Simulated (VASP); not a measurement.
A run of VASP 6.6.1 is set up as follows.

INCAR

```
  PREC = Accurate
  ENCUT = 520
  EDIFF = 1E-6
  ISMEAR = -1
  SIGMA = 0.05
  LREAL = Auto
  LASPH = True
  NELM = 120
  ALGO = Normal
  ISIF = 2
  LWAVE = False
  LCHARG = False
  GGA = PS
  NBANDS = 177
  ISYM = 0
  GGA_COMPAT = False
```

KPOINTS

```
Automatic mesh
0
Gamma
  1 1 1
  0.25 0.25 0.25
```

POSCAR

```
Ca7Ti8O23
1.0
    7.6826140000      0.0000000000      0.0000000000
    0.0000000000      7.6826140000      0.0000000000
    0.0000000000      0.0000000000      7.6826140000
Ca Ti O
7 8 23
Direct
    0.9882450000      0.0035800000      0.0362780000
    0.9935600000      0.0190670000      0.5160900000
    0.0003090000      0.5089520000      0.0132720000
    0.9850130000      0.5267550000      0.5230840000
    0.5215890000      0.9873290000      0.9913020000
    0.5041410000      0.9561420000      0.4787250000
    0.5087850000      0.5203410000      0.9877810000
    0.2485190000      0.2623670000      0.2699490000
    0.2476860000      0.2682360000      0.7289660000
    0.2529560000      0.7460820000      0.2540370000
    0.2512170000      0.7664680000      0.7515820000
    0.7432760000      0.2534250000      0.2617470000
    0.7393010000      0.2522540000      0.7675400000
    0.7524990000      0.7403050000      0.2578970000
    0.7511130000      0.7574440000      0.7484610000
    0.2009590000      0.2999240000      0.4970090000
    0.2140790000      0.7959470000      0.9884050000
    0.2726790000      0.7212930000      0.4872530000
    0.7465710000      0.1923050000      0.9996080000
    0.7969400000      0.2749210000      0.4987760000
    0.7785190000      0.7836960000      0.9921810000
    0.7237470000      0.7125500000      0.4944040000
    0.0145570000      0.2650920000      0.2003840000
    0.0253730000      0.2112220000      0.8006570000
    0.0008360000      0.6989670000      0.2639110000
    0.9977640000      0.7774020000      0.7025980000
    0.4979330000      0.2017810000      0.2539980000
    0.4887830000      0.2695310000      0.8012170000
    0.5003280000      0.7781100000      0.2107310000
    0.4998610000      0.7441830000      0.7842490000
    0.2188710000      0.0011680000      0.2725020000
    0.2840150000      0.0086320000      0.6928390000
    0.2777990000      0.4853850000      0.1748120000
    0.2188930000      0.5036640000      0.7844300000
    0.7857730000      0.9898350000      0.2850980000
    0.7205290000      0.0030450000      0.7026690000
    0.7296640000      0.4885700000      0.1967780000
    0.7820230000      0.4943350000      0.7858810000
```

Potentials or basis: VASP PAW PBE potentials, release 64 (Ca_sv, Ti_sv, O).

Launch:

```sh
$ cat potpaw_PBE.64/Ca_sv/POTCAR potpaw_PBE.64/Ti_sv/POTCAR potpaw_PBE.64/O/POTCAR > POTCAR
$ mpirun -np 1 vasp_std > vasp.out
```

Question: Estimate the pressure.

Answer: -3.4 GPa.

Question: Estimate the band gap on the k mesh.

Answer: 2.78 eV.

Stress tensor (GPa, compression positive):
```
-3.96 -0.48  0.10
-0.48 -4.28  0.91
 0.10  0.91 -1.86
```

Caveat: the PAW data sets were made with another functional, which shifts forces and pressure a little.

Timing: the PBEsol single point behind this (38 atoms in its input) took 19 min of wall time on one MPI rank of Intel Xeon 6975P-C (Granite Rapids). The host was shared, so the time is rough.
